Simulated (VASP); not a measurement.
Be: relaxation of cell and atoms with PBEsol

Be:

```
Be
1.0
     1.69700    0.00000    0.00000
    -0.84850    1.46965    0.00000
     0.00000    0.00000    1.58151
Be
1
Direct
  0.00000 0.00000 0.00000
```

This isn't the form of Be at room conditions, which is hcp.

```yaml
Program: VASP 6.6.1
Task: relaxation of cell and atoms
Functional: PBEsol
Potentials_or_basis: VASP PAW PBE potentials, release 64 (Be)
Cutoff: 600 eV
k_mesh: 26 × 26 × 24
Occupations: fermi-dirac, width 0.05 eV
Spin: no spin polarisation
Target_pressure: 290 GPa
Dipole_correction: no
Further_INCAR_settings: ALGO = Normal; EDIFF = 1e-07; IBRION = 2; EDIFFG = -0.005; NSW = 32; ISIF = 3
```

```yaml
Relaxed_volume: 3.96 Å³/atom
Relaxed_cell: a = 1.699 Å, b = 1.699 Å, c = 1.584 Å, α = 90.00°, β = 90.00°, γ = 120.00°
Space_group_after_relaxing_to_0.1_Å: P6/mmm (No. 191)
Energy_change_on_relaxing_the_run_minimises_the_enthalpy: -27.8 meV/atom
Ionic_steps: 6
Pressure_after_relaxing: 290.0 GPa
Band_gap_on_the_k_mesh: zero (bands 1 and 2 overlap by 8.74 eV)
```

The path:
```tsv
step	energy change (eV)	largest force (eV/Å)	pressure (GPa)	volume (Å³)
1	0.0000	0.0000	293.07	3.94
2	-0.0781	0.0000	284.15	3.99
3	-0.0266	0.0000	290.04	3.96
4	-0.0271	0.0000	289.98	3.96
5	-0.0284	0.0000	289.93	3.96
6	-0.0278	0.0000	289.95	3.96
```

Final structure:
```
Be
1.0
     1.69907    0.00000    0.00000
    -0.84953    1.47144    0.00000
     0.00000    0.00000    1.58378
Be
1
Cartesian
  1.6991 0.0000 1.5838
```

Levels at points of the mesh, in eV from the Fermi level:
```
           k point  band 1  band 2  band 3  band 4  band 5
(0.00, 0.00, 0.00)  -16.82   25.25   29.77   29.77   33.88
(0.50, 0.00, 0.00)  -10.67    1.82   18.21   31.06   35.76
(0.00, 0.00, 0.50)  -12.20    0.05   37.38   37.38   49.40
(0.50, 0.00, 0.50)    0.44    1.48    9.08   19.61   27.25
```

Wall time 10 s on 1 thread of Intel(R) Xeon(R) 6975P-C (Granite Rapids), with other jobs on the host, peak memory 0.12 GiB.

Caveat: the cell is relaxed towards a set pressure, so the run minimises the enthalpy, not the energy; the PAW data sets were made with another functional, which shifts forces and pressure a little.
